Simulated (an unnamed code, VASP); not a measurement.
One calculation of VPO5, two programs

Contents of POSCAR:

```
VPO5
1.0
    4.3856689764     -3.0987732600      0.0000000000
    4.3856689764      3.0987732600      0.0000000000
   -1.6228191131      0.0000000000      5.9890226671
V P O
2 2 10
Direct
    0.1843604700      0.1843604700      0.2206620000
    0.8156395300      0.8156395300      0.7793380000
    0.2458087900      0.2458087900      0.7517244600
    0.7541912100      0.7541912100      0.2482755400
    0.3701502700      0.3701502700      0.2751230000
    0.6298497300      0.6298497300      0.7248770000
    0.1238385500      0.1238385500      0.8919295200
    0.8761614500      0.8761614500      0.1080704800
    0.5512490400      0.1530210900      0.8030819400
    0.1530210900      0.5512490400      0.8030819400
    0.4487509600      0.8469789100      0.1969180600
    0.8469789100      0.4487509600      0.1969180600
    0.8471879700      0.8471879700      0.4945703600
    0.1528120300      0.1528120300      0.5054296400
```

The input INCAR.step1:

```
SYSTEM = VPO5
ALGO     = Normal         ! electronic algorithm
EDIFF    = 1E-4           ! SCF threshold, eV
ENCUT    = 520            ! plane-wave cutoff, eV
GGA      = PE             ! functional
ISMEAR   = -1             ! smearing method
LASPH    = .True.         ! aspherical terms in the spheres
LCHARG   = .False.        ! write CHGCAR
LREAL    = .False.        ! projectors in reciprocal space
LWAVE    = .True.         ! write WAVECAR
NBANDS   = 61             ! bands
NELM     = 100            ! most SCF steps
PREC     = Accurate       ! precision mode
SIGMA    = 0.02           ! smearing width, eV
```

Contents of INCAR.step2:

```
SYSTEM = VPO5
ALGO     = Normal         ! electronic algorithm
EDIFF    = 1E-8           ! SCF threshold, eV
ENCUT    = 520            ! plane-wave cutoff, eV
ISIF     = 2              ! what is computed and relaxed
ISMEAR   = -1             ! smearing method
ISTART   = 1            
LASPH    = .True.         ! aspherical terms in the spheres
LCHARG   = .False.        ! write CHGCAR
LEFG     = .True.       
LMIXTAU  = .True.       
LREAL    = .False.        ! projectors in reciprocal space
LWAVE    = .False.        ! write WAVECAR
METAGGA  = R2SCAN         ! meta-GGA
NBANDS   = 61             ! bands
NELM     = 100            ! most SCF steps
PREC     = Accurate       ! precision mode
SIGMA    = 0.02           ! smearing width, eV
```

File KPOINTS:

```
k-points
0
Gamma
  4 4 4
  0 0 0
```

Input for the unnamed code:

```yaml
crystal:
  lattice:
    - [4.3856689764, -3.09877326, 0.0]
    - [4.3856689764, 3.09877326, 0.0]
    - [-1.6228191131, 0.0, 5.9890226671]
  atoms:
    - { symbol: V, position: [0.18436047, 0.18436047, 0.220662] }
    - { symbol: V, position: [0.81563953, 0.81563953, 0.779338] }
    - { symbol: P, position: [0.24580879, 0.24580879, 0.75172446] }
    - { symbol: P, position: [0.75419121, 0.75419121, 0.24827554] }
    - { symbol: O, position: [0.37015027, 0.37015027, 0.275123] }
    - { symbol: O, position: [0.62984973, 0.62984973, 0.724877] }
    - { symbol: O, position: [0.12383855, 0.12383855, 0.89192952] }
    - { symbol: O, position: [0.87616145, 0.87616145, 0.10807048] }
    - { symbol: O, position: [0.55124904, 0.15302109, 0.80308194] }
    - { symbol: O, position: [0.15302109, 0.55124904, 0.80308194] }
    - { symbol: O, position: [0.44875096, 0.84697891, 0.19691806] }
    - { symbol: O, position: [0.84697891, 0.44875096, 0.19691806] }
    - { symbol: O, position: [0.84718797, 0.84718797, 0.49457036] }
    - { symbol: O, position: [0.15281203, 0.15281203, 0.50542964] }
kpoints:
  mp_grid: { grid: [4, 4, 4] }
scf:
  occupations: { method: fermi_dirac, width: 0.02 }
hamiltonian:
  xc: r2scan
  pseudopotentials: { kind: paw }
output:
  forces: true
  stress: true
  populations: true
  efg:
    quadrupole_moments_barn: { V: -0.052, O: -0.02558 }
    contact_densities: true
  write_density: true
  write_potential: true
  elf: true
  volumetric_format: npy
```

Alike in both runs: task electric field gradients; functional r2SCAN; k mesh 4 × 4 × 4; occupations fermi-dirac, width 0.02 eV; no spin polarisation.

|  | VASP | unnamed code |
| --- | --- | --- |
| version | VASP 6.6.1 | unnamed code |
| potentials or method | VASP PAW PBE potentials, release 64 (V_sv, P, O) | plane-wave PAW, scalar-relativistic |
| plane-wave cutoff (eV) | 520 | 500 |
| valence electrons in the cell | 96 | 96 |

The unnamed code gave:

- gap on the k mesh at the Fermi level (eV): 2.00
- pressure (GPa): -0.8
- traceless stress, the component that is largest in VASP (GPa): -2.02
- rms of the force components (eV/Å): 0.413
- size of Vzz on the site where it differs most (V/Å²): 28.5

**Question.** What did VASP give for the same quantities?

**Answer.** gap on the k mesh at the Fermi level (eV): 2.01; pressure (GPa): -0.5; traceless stress, the component that is largest in VASP (GPa): -0.58; rms of the force components (eV/Å): 0.125; size of Vzz on the site where it differs most (V/Å²): 31.7.

VASP's potentials were made for PBE, not for r2SCAN. Atom by atom the forces differ by 0.290 eV/Å (rms over components). One of these differences is far larger than is usual between the two programs; its cause wasn't traced.

Run times:

- unnamed code: 44 s of wall time on 1 thread of an Arm Neoverse V2, started by `dft run input.yaml --threads 1 --pin off --max-ram 2560MiB --backend cpu --events-out ev --progress --plain --runs-dir out`.

Each time is that of a single run on a shared host, so it is rough. A time includes anything else that the run computed. The unnamed code was a development build. These times show the scale of the cost.
